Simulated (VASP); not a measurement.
# CuF (P6_3mc) in VASP: a series of runs

CuF is run at these levels: PBE; tasks: single point, relaxation of cell and atoms.

All numbers are computed with VASP 6.6.1; they aren't measurements. Logs are shortened: lines on timing, memory, paths and dates and some standing lists are left out, and cuts for length are marked.

## (1) The cell of the first run

The structure is hexagonal, space group P6_3mc (No. 186). Conventional cell: a = 2.868 Å, b = 2.868 Å, c = 6.803 Å, α = 90.00°, β = 90.00°, γ = 120.00°. Within 2.6 Å of Cu (site symmetry 3m) lie 4 F at 1.93 to 2.22 Å. F (site symmetry 3m) has 4 Cu at 1.93 to 2.22 Å within 2.6 Å.

## (2) Single point, PBE

INCAR reads:

```
  PREC = Accurate
  ENCUT = 520
  EDIFF = 1E-7
  ISMEAR = 0
  SIGMA = 0.1
  LREAL = F
  LASPH = T
  NELM = 60
  ALGO = Normal
  ISIF = 2
  LWAVE = F
  LCHARG = T
  GGA = PE
  LELF = T
  LVHAR = T
  NBANDS = 26
```

KPOINTS reads:

```
regular mesh
0
Gamma
  6 6 4
```

POSCAR reads:

```
CuF
1.0
    2.8676563111      0.0000000000      0.0000000000
   -1.4338281556      2.4834632148      0.0000000000
    0.0000000000      0.0000000000      6.8027915747
Cu F
2 2
Direct
    0.3333333333      0.6666666667      0.0495138409
    0.6666666667      0.3333333333      0.5495138409
    0.3333333333      0.6666666667      0.3325861591
    0.6666666667      0.3333333333      0.8325861591
```

Potentials or basis: VASP PAW PBE potentials, release 64 (Cu, F).

Run with:

```
> cat potpaw_PBE.64/Cu/POTCAR potpaw_PBE.64/F/POTCAR > POTCAR
> mpirun -np 1 vasp_std > vasp.out
```

OUTCAR:

```text
PREC = Accurate
   ENCUT = 520
   EDIFF = 1E-7
   ISMEAR = 0
   LREAL = F
   LASPH = T
   NELM = 60
   ISIF = 2
   GGA = PE

 ion  position               nearest neighbor table
   1  0.333  0.667  0.050-   3 1.93   4 2.22   4 2.22   4 2.22
   2  0.667  0.333  0.550-   4 1.93   3 2.22   3 2.22   3 2.22
   3  0.333  0.667  0.333-   1 1.93   2 2.22   2 2.22   2 2.22
   4  0.667  0.333  0.833-   2 1.93   1 2.22   1 2.22   1 2.22

  LATTYP: Found a hexagonal cell.
 ALAT       =     2.8676563111
 C/A-ratio  =     2.3722478696

  Lattice vectors:

 A1 = (   2.8676563111,   0.0000000000,   0.0000000000)
 A2 = (  -1.4338281556,   2.4834632148,   0.0000000000)
 A3 = (   0.0000000000,   0.0000000000,   6.8027915747)

Analysis of symmetry for initial positions (statically):
=====================================================================
 Subroutine PRICEL returns:
 Original cell was already a primitive cell.

 Routine SETGRP: Setting up the symmetry group for a
 hexagonal supercell.

 Subroutine GETGRP returns: Found 12 space group operations
 (whereof  6 operations were pure point group operations)
 out of a pool of 24 trial point group operations.

The static configuration has the point symmetry C_3v.
 The point group associated with its full space group is C_6v.

Analysis of symmetry for dynamics (positions and initial velocities):
=====================================================================
 Subroutine PRICEL returns:
 Original cell was already a primitive cell.

 Routine SETGRP: Setting up the symmetry group for a
 hexagonal supercell.

 Subroutine GETGRP returns: Found 12 space group operations
 (whereof  6 operations were pure point group operations)
 out of a pool of 24 trial point group operations.

The dynamic configuration has the point symmetry C_3v.
 The point group associated with its full space group is C_6v.

 Subroutine INISYM returns: Found 12 space group operations
 (whereof  6 operations are pure point group operations),
 and found     1 'primitive' translations

----------------------------------------------------------------------------------------

                                     Primitive cell

  volume of cell :      48.4476

  direct lattice vectors                    reciprocal lattice vectors
     2.867656311  0.000000000  0.000000000     0.348716824  0.201331752  0.000000000
    -1.433828156  2.483463215  0.000000000     0.000000000  0.402663504  0.000000000
     0.000000000  0.000000000  6.802791575     0.000000000  0.000000000  0.146998477

  length of vectors
     2.867656311  2.867656311  6.802791575     0.402663504  0.402663504  0.146998477

  position of ions in fractional coordinates (direct lattice)
     0.333333333  0.666666667  0.049513841
     0.666666667  0.333333333  0.549513841
     0.333333333  0.666666667  0.332586159
     0.666666667  0.333333333  0.832586159

  ion indices of the primitive-cell ions
   primitive index   ion index
                 1           1
                 2           2
                 3           3
                 4           4

----------------------------------------------------------------------------------------

 KPOINTS: regular mesh

Automatic generation of k-mesh.
 Grid dimensions read from file:
 generate k-points for:    6    6    4

 Generating k-lattice:

  Cartesian coordinates                     Fractional coordinates (reciprocal lattice)
     0.058119471  0.033555292  0.000000000     0.166666667 -0.000000000  0.000000000
     0.000000000  0.067110584  0.000000000     0.000000000  0.166666667  0.000000000
     0.000000000  0.000000000  0.036749619     0.000000000  0.000000000  0.250000000

  Length of vectors
     0.067110584  0.067110584  0.036749619

  Shift w.r.t. Gamma in fractional coordinates (k-lattice)
     0.000000000  0.000000000  0.000000000

 Subroutine IBZKPT returns following result:
 ===========================================

 Found     21 irreducible k-points:

 Following reciprocal coordinates:
            Coordinates               Weight
  0.000000  0.000000  0.000000      1.000000
  0.166667  0.000000  0.000000      6.000000
  0.333333  0.000000  0.000000      6.000000
  0.500000  0.000000  0.000000      3.000000
  0.166667  0.166667  0.000000      6.000000
  0.333333  0.166667  0.000000     12.000000
[... 13 lines left out ...]
  0.333333  0.166667  0.500000     12.000000
  0.333333  0.333333  0.500000      2.000000
   k-points           NKPTS =     21   k-points in BZ     NKDIM =     21   number of bands    NBANDS=     26
   number of dos      NEDOS =    301   number of ions     NIONS =      4
   total plane-waves  NPLWV =  31104
   dimension x,y,z NGX =    24 NGY =   24 NGZ =   54
   dimension x,y,z NGXF=    48 NGYF=   48 NGZF=  108
   ions per type =               2   2
   NGX,Y,Z   is equivalent  to a cutoff of  13.91, 13.91, 13.20 a.u.
   NGXF,Y,Z  is equivalent  to a cutoff of  27.83, 27.83, 26.39 a.u.
 SYSTEM =  unknown system
   PREC   = accura    normal or accurate (medium, high low for compatibility)
   ISTART =      0    job   : 0-new  1-cont  2-samecut
   ICHARG =      2    charge: 1-file 2-atom 10-const
   ISPIN  =      1    spin polarized calculation?
   LNONCOLLINEAR =      F non collinear calculations
   LSORBIT =      F    spin-orbit coupling
   LASPH  =      T    aspherical Exc in radial PAW
   ENCUT  =  520.0 eV  38.22 Ry    6.18 a.u.   5.33  5.33 12.65*2*pi/ulx,y,z
   NELM   =     60;   NELMIN=  2; NELMDL= -5     # of ELM steps
   EDIFF  = 0.1E-06   stopping-criterion for ELM
   LREAL  =      F    real-space projection
   EDIFFG = 0.1E-05   stopping-criterion for IOM
   NSW    =      0    number of steps for IOM
   IBRION =     -1    ionic relax: 0-MD 1-quasi-New 2-CG
   NFREE  =      0    steps in history (QN), initial steepest desc. (CG)
   ISIF   =      2    stress and relaxation
   ISYM   =      2    0-nonsym 1-usesym 2-fastsym
   POTIM  = 0.5000    time-step for ionic-motion
   TEBEG  =    0.0;   TEEND  =   0.0 temperature during run
   PSTRESS=    0.0 pullay stress
   NELECT =      36.0000    total number of electrons
   NUPDOWN=      -1.0000    fix difference up-down
   EMIN   =  10.00;   EMAX   =-10.00  energy-range for DOS
   EFERMI =   0.00;   METHOD = LEGACY
   ISMEAR =     0;   SIGMA  =   0.10  broadening in eV -4-tet -1-fermi 0-gaus
   EFERMI_NEDOS =   21; number of points for ismear=-14 and -15
   IALGO  =     38    algorithm
   IMIX   =      4    mixing-type and parameters
     AMIX     =   0.40;   BMIX     =  1.00
     AMIX_MAG =   1.60;   BMIX_MAG =  1.00
  volume/ion in A,a.u.               =      12.11        81.74
  Fermi-wavevector in a.u.,A,eV,Ry     =   1.482808  2.802101 29.915407  2.198720
  Thomas-Fermi vector in A             =   2.596548
   LORBIT       =      0    0 simple, 1 ext, 2 COOP (PROOUT), +10 PAW based schemes
   GGA     = PE    functional components
   LHFCALC =     F    Hartree Fock is set to
   AEXX    =    0.0000 exact exchange contribution
   IVDW    =     0    specifies the selected vdW correction
   LEPSILON=     F    determine dielectric tensor
   LRPA    =     F    only Hartree local field effects (RPA)
 non-spin polarized calculation
 Gauss-broadening in eV      SIGMA  =   0.10
  energy-cutoff  :      520.00
  volume of cell :       48.45
 maximum number of plane-waves:      1321
 NGX is ok and might be reduce to    24
   NGX = 11   NGY = 11   NGZ = 25

 number of electron      36.0000013 magnetization

 Free energy of the ion-electron system (eV)
  ---------------------------------------------------
  ext. energy  EPLUGINS =         0.00000000
  ---------------------------------------------------
  free energy    TOTEN  =       -14.72041933 eV

  energy without entropy =      -14.71884048  energy(sigma->0) =      -14.71962991

 E-fermi :   3.3899     XC(G=0): -10.7896

 val. band max:        3.3893749388   @ k =   0.0000   0.0000   0.0000
 cond. band min:       3.6301308797   @ k =   0.0000   0.0000   0.2500
 fundamental gap:      0.2407559409
 Fermi energy:         3.3899137746

 k-point     1 :       0.0000    0.0000    0.0000
  band No.  band energies     occupation
      1     -20.5085      2.00000
      2     -20.3875      2.00000
      3      -4.3538      2.00000
      4      -3.0026      2.00000
      5      -0.8687      2.00000
      6      -0.8687      2.00000
[... 18 lines left out ...]
     25      22.0725      0.00000
     26      22.6707      0.00000

 k-point     2 :       0.1667    0.0000    0.0000
  band No.  band energies     occupation
      1     -20.4056      2.00000
      2     -20.3006      2.00000
      3      -4.0363      2.00000
      4      -2.9139      2.00000
      5      -1.6678      2.00000
      6      -1.2657      2.00000
[... 18 lines left out ...]
     25      18.8834      0.00000
     26      20.4952      0.00000

 k-point     3 :       0.3333    0.0000    0.0000
  band No.  band energies     occupation
      1     -20.1895      2.00000
      2     -20.1239      2.00000
      3      -3.4010      2.00000
      4      -2.8400      2.00000
      5      -2.5887      2.00000
      6      -2.3524      2.00000
[... 18 lines left out ...]
     25      17.9415      0.00000
     26      18.2347      0.00000

 k-point     4 :       0.5000    0.0000    0.0000
  band No.  band energies     occupation
      1     -20.0725      2.00000
      2     -20.0377      2.00000
      3      -3.1693      2.00000
      4      -3.1065      2.00000
      5      -2.7998      2.00000
      6      -2.6133      2.00000
[... 18 lines left out ...]
     25      17.3232      0.00000
     26      18.3225      0.00000
[... 409 lines left out ...]
      1     -20.2070      2.00000
      2     -20.2070      2.00000
      3      -3.2655      2.00000
      4      -3.2655      2.00000
      5      -2.0841      2.00000
      6      -2.0841      2.00000
[... 18 lines left out ...]
     25      16.4873      0.00000
     26      16.4873      0.00000

 k-point    20 :       0.3333    0.1667    0.5000
  band No.  band energies     occupation
      1     -20.0559      2.00000
      2     -20.0559      2.00000
      3      -3.0489      2.00000
      4      -3.0489      2.00000
      5      -2.5502      2.00000
      6      -2.5502      2.00000
[... 18 lines left out ...]
     25      16.4704      0.00000
     26      16.4704      0.00000

 k-point    21 :       0.3333    0.3333    0.5000
  band No.  band energies     occupation
      1     -20.0051      2.00000
      2     -20.0051      2.00000
      3      -2.8972      2.00000
      4      -2.8972      2.00000
      5      -2.3057      2.00000
      6      -2.3057      2.00000
[... 18 lines left out ...]
     25      17.8869      0.00000
     26      17.8869      0.00000

------------------------ aborting loop because EDIFF is reached ----------------------------------------

  FORCE on cell =-STRESS in cart. coord.  units (eV):
  Direction    XX          YY          ZZ          XY          YZ          ZX
  --------------------------------------------------------------------------------------
  -------------------------------------------------------------------------------------
  Total       -0.0351424     -0.0351424      0.2352790      0.0000000      0.0000000      0.0000000
  in kB       -1.1621722     -1.1621722      7.7807548      0.0000000      0.0000000      0.0000000
  external PRESSURE =       1.8188034 kB  Pullay stress =       0.0000000 kB

 VOLUME and BASIS-vectors are now :
 -----------------------------------------------------------------------------
  energy-cutoff  :      520.00
  volume of cell :       48.45
      direct lattice vectors                 reciprocal lattice vectors
     2.867656311  0.000000000  0.000000000     0.348716824  0.201331752  0.000000000
    -1.433828156  2.483463215  0.000000000     0.000000000  0.402663504  0.000000000
     0.000000000  0.000000000  6.802791575     0.000000000  0.000000000  0.146998477

 POSITION                                       TOTAL-FORCE (eV/Angst)
 -----------------------------------------------------------------------------------
     -0.00000      1.65564      0.33683         0.000000      0.000000     -0.059691
      1.43383      0.82782      3.73823         0.000000      0.000000     -0.059691
     -0.00000      1.65564      2.26251        -0.000000      0.000000      0.059691
      1.43383      0.82782      5.66391         0.000000     -0.000000      0.059691
 -----------------------------------------------------------------------------------
    total drift:                               -0.000000      0.000001      0.000541

  FREE ENERGIE OF THE ION-ELECTRON SYSTEM (eV)
  ---------------------------------------------------
  free  energy   TOTEN  =       -14.7204193344 eV

  energy  without entropy=      -14.7188404807  energy(sigma->0) =      -14.71962991
```

It took 22 s on 1 thread of Intel Xeon Platinum 8488C (Sapphire Rapids), shared host; peak memory 0.18 GiB.

Results:

```yaml
Free_energy: -14.7204 eV
Pressure: 0.2 GPa
Largest_force: 0.060 eV/Å
```

Forces in eV/Å, atoms in the order of the input:
```
Cu   0.000  0.000 -0.060
Cu   0.000  0.000 -0.060
F    0.000  0.000  0.060
F    0.000  0.000  0.060
```

Caveat: the k points lie up to 0.42 Å⁻¹ apart; semilocal functionals often make such compounds metallic where correlation or magnetic order opens a gap, which also shifts bond lengths.

## (3) Relaxation of cell and atoms, PBE

This run uses another cell than the first one, of 10.11 Å³/atom, 0.835 times its volume.

INCAR reads:

```
PREC = Accurate ; ENCUT = 600
EDIFF = 1E-6 ; ISMEAR = 0
SIGMA = 0.1 ; LREAL = F
LASPH = T ; NELM = 60
ALGO = Normal ; ISIF = 3
LWAVE = F ; LCHARG = F
GGA = PE ; IBRION = 2
NSW = 90 ; EDIFFG = -0.04
```

KPOINTS is that of step 2.

POSCAR reads:

```
CuF
1.0
    3.0778297464      0.0000000000      0.0000000000
   -1.5389148732      2.6654787489      0.0000000000
    0.0000000000      0.0000000000      4.9290381992
Cu F
2 2
Direct
    0.3333333333      0.6666666667      0.0000000000
    0.6666666667      0.3333333333      0.5000000000
    0.3333333333      0.6666666667      0.3821000000
    0.6666666667      0.3333333333      0.8821000000
```

Potentials or basis: VASP PAW PBE potentials, release 64 (Cu, F).

Run with:

```
> cat potpaw_PBE.64/Cu/POTCAR potpaw_PBE.64/F/POTCAR > POTCAR
> mpirun -np 1 vasp_std > vasp.out
```

OUTCAR:

```text
PREC = Accurate
   ENCUT = 600
   EDIFF = 1E-6
   ISMEAR = 0
   LREAL = F
   LASPH = T
   NELM = 60
   ISIF = 3
   GGA = PE
   IBRION = 2
   NSW = 90
   EDIFFG = -0.04

 ion  position               nearest neighbor table
   1  0.333  0.667  0.000-   4 1.87   4 1.87   4 1.87   3 1.88
   2  0.667  0.333  0.500-   3 1.87   3 1.87   3 1.87   4 1.88
   3  0.333  0.667  0.382-   2 1.87   2 1.87   2 1.87   1 1.88
   4  0.667  0.333  0.882-   1 1.87   1 1.87   1 1.87   2 1.88

  LATTYP: Found a hexagonal cell.
 ALAT       =     3.0778297464
 C/A-ratio  =     1.6014655148

  Lattice vectors:

 A1 = (   3.0778297464,   0.0000000000,   0.0000000000)
 A2 = (  -1.5389148732,   2.6654787489,   0.0000000000)
 A3 = (   0.0000000000,   0.0000000000,   4.9290381992)

Analysis of symmetry for initial positions (statically):
[... 181 lines left out ...]
 val. band max:        6.3741448518   @ k =   0.1667   0.0000   0.0000
 cond. band min:       6.4589945601   @ k =   0.1667   0.0000   0.0000
 fundamental gap:      0.0848497082
 Fermi energy:         6.4317831562

 k-point     1 :       0.0000    0.0000    0.0000
  band No.  band energies     occupation
      1     -20.4923      2.00000
      2     -20.0875      2.00000
      3      -3.2662      2.00000
      4      -1.9484      2.00000
      5      -1.9484      2.00000
      6      -1.8899      2.00000
[... 627 lines left out ...]
--------------------------------------- Ionic step        4  -------------------------------------------

 number of electron      35.9999969 magnetization

 Free energy of the ion-electron system (eV)
  ---------------------------------------------------
  ext. energy  EPLUGINS =         0.00000000
  ---------------------------------------------------
  free energy    TOTEN  =       -14.20811164 eV

  energy without entropy =      -14.18988051  energy(sigma->0) =      -14.19899608

 E-fermi :   2.6485     XC(G=0):  -9.7158

 val. band max:        2.6395737827   @ k =   0.0000   0.0000   0.2500
 cond. band min:       2.6847821211   @ k =   0.0000   0.0000   0.0000
 fundamental gap:      0.0452083384
 Fermi energy:         2.6484857796

 k-point     1 :       0.0000    0.0000    0.0000
  band No.  band energies     occupation
      1     -21.7618      2.00000
      2     -21.6063      2.00000
      3      -4.3259      2.00000
      4      -3.3739      2.00000
      5      -3.3739      2.00000
      6      -3.3694      2.00000
[... 545 lines left out ...]
  FREE ENERGIE OF THE ION-ELECTRON SYSTEM (eV)
  ---------------------------------------------------
  free  energy   TOTEN  =       -14.2081116400 eV

  energy  without entropy=      -14.1898805128  energy(sigma->0) =      -14.19899608

 reached required accuracy - stopping structural energy minimisation
```

CONTCAR:

```text
CuF
   1.00000000000000
     3.4617491098998738    0.0000000000000000    0.0000000000000000
    -1.7308745549499369    2.9979626706934663    0.0000000000000000
     0.0000000000000000    0.0000000000000000    5.5555084552145351
  Cu              F
     2     2
Direct
     0.3333333332999970    0.6666666667000030    0.0000010792698546
     0.6666666667000030    0.3333333332999970    0.5000010792698546
     0.3333333332999970    0.6666666667000030    0.3820989207301466
     0.6666666667000030    0.3333333332999970    0.8820989207301466

  0.00000000E+00  0.00000000E+00  0.00000000E+00
  0.00000000E+00  0.00000000E+00  0.00000000E+00
  0.00000000E+00  0.00000000E+00  0.00000000E+00
  0.00000000E+00  0.00000000E+00  0.00000000E+00
```

It took 83 s on 1 thread of Intel Xeon Platinum 8488C (Sapphire Rapids), shared host; peak memory 0.19 GiB.

Results:

```
Free energy                            : -14.2081 eV
Relaxed volume                         : 14.41 Å³/atom
Relaxed cell                           : a = 3.462 Å, b = 3.462 Å, c = 5.556 Å, α = 90.00°, β = 90.00°, γ = 120.00°
Space group after relaxing (to 0.05 Å) : P6_3mc (No. 186)
Energy gained by relaxing              : 534.9 meV/atom
Ionic steps                            : 4
Pressure after relaxing                : -0.2 GPa
Band gap on the k mesh                 : zero (band 18 reaches 2.68 eV, above the bottom of band 19 at 2.63 eV)
```

Step by step:
```tsv
step	energy change (eV)	largest force (eV/Å)	pressure (GPa)	volume (Å³)
1	0.0000	0.0001	55.24	40.44
2	-1.9735	0.0051	-7.17	64.46
3	-2.1366	0.0002	1.18	56.71
4	-2.1396	0.0006	-0.15	57.66
```

Final structure:
```cif
data_structure
_symmetry_space_group_name_H-M 'P 1'
_symmetry_Int_Tables_number 1
_cell_length_a 3.4617
_cell_length_b 3.4617
_cell_length_c 5.5555
_cell_angle_alpha 90.000
_cell_angle_beta 90.000
_cell_angle_gamma 120.000
_cell_volume 57.66
loop_
_atom_site_label
_atom_site_type_symbol
_atom_site_fract_x
_atom_site_fract_y
_atom_site_fract_z
_atom_site_occupancy
Cu1 Cu 0.33333 0.66667 0.00000 1
Cu2 Cu 0.66667 0.33333 0.50000 1
F1 F 0.33333 0.66667 0.38210 1
F2 F 0.66667 0.33333 0.88210 1
```

Caveat: the k points lie up to 0.35 Å⁻¹ apart in the final cell; the volume moved by over 15 % at a fixed basis, so the end points are rough; semilocal functionals often make such compounds metallic where correlation or magnetic order opens a gap, which also shifts bond lengths.
